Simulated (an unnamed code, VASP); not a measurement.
**Two plane-wave programs on ZrGe**

Contents of INCAR:

```
PREC = Accurate
ENCUT = 500
EDIFF = 1E-6
ISMEAR = 0
SIGMA = 0.05
LREAL = F
LASPH = T
NELM = 120
ALGO = Normal
ISIF = 2
LWAVE = F
LCHARG = F
GGA = PS
NBANDS = 20
GGA_COMPAT = F
```

Contents of KPOINTS:

```
regular mesh
0
Gamma
  6 6 6
```

POSCAR

```
ZrGe
1.0
    0.0000000000      2.7050062466      2.7050062466
    2.7050062466      0.0000000000      2.7050062466
    2.7050062466      2.7050062466      0.0000000000
Zr Ge
1 1
Direct
    0.0000000000      0.0000000000      0.0000000000
    0.5000000000      0.5000000000      0.5000000000
```

Input for the unnamed code:

```yaml
crystal:
  lattice:
    - [0.0, 2.7050062466, 2.7050062466]
    - [2.7050062466, 0.0, 2.7050062466]
    - [2.7050062466, 2.7050062466, 0.0]
  atoms:
    - { symbol: Zr, position: [0.0, 0.0, 0.0] }
    - { symbol: Ge, position: [0.5, 0.5, 0.5] }
basis:
  ecutwfc: 420
kpoints:
  mp_grid: { grid: [6, 6, 6] }
hamiltonian:
  xc: pbesol
scf:
  occupations: { method: gaussian, width: 0.05 }
output:
  forces: true
  stress: true
  eigenvalues: true
```

Alike in both runs: task single point; functional PBEsol; k mesh 6 × 6 × 6; occupations gaussian, width 0.05 eV; no spin polarisation.

|  | VASP | unnamed code |
| --- | --- | --- |
| version | VASP 6.6.1 | unnamed code |
| potentials or method | VASP PAW PBE potentials, release 64 (Zr_sv, Ge_d) | scalar-relativistic, plane waves, PAW |
| plane-wave cutoff (eV) | 500 | 420 |
| valence electrons in the cell | 26 | 26 |

The unnamed code gave:

- gap on the k mesh at the Fermi level (eV): none
- pressure (GPa): 0.0

Question: What did VASP give for the same quantities?

Answer: gap on the k mesh at the Fermi level (eV): none; pressure (GPa): 0.1.

VASP's potentials were made for PBE, not for PBEsol. A gap of «none» marks a metal or a gap that the smearing closes.

How long it took:

|  | unnamed code | VASP |
| --- | --- | --- |
| wall time | 2 s | not given |
| run on | 1 thread | 1 core |
| processor | Arm Neoverse N1 | Intel Xeon 8481C |
| launch command | `dft run input.yaml --threads 1 --pin off --max-ram 1228MiB --backend cpu --events-out ev --progress --plain --runs-dir out` | `mpirun -np 1 vasp_std > vasp.out` |

Each time is that of a single run on a host shared with other jobs, which can slow it. A time includes anything else that the run computed. The unnamed code was a development build. These times show the scale of the cost.
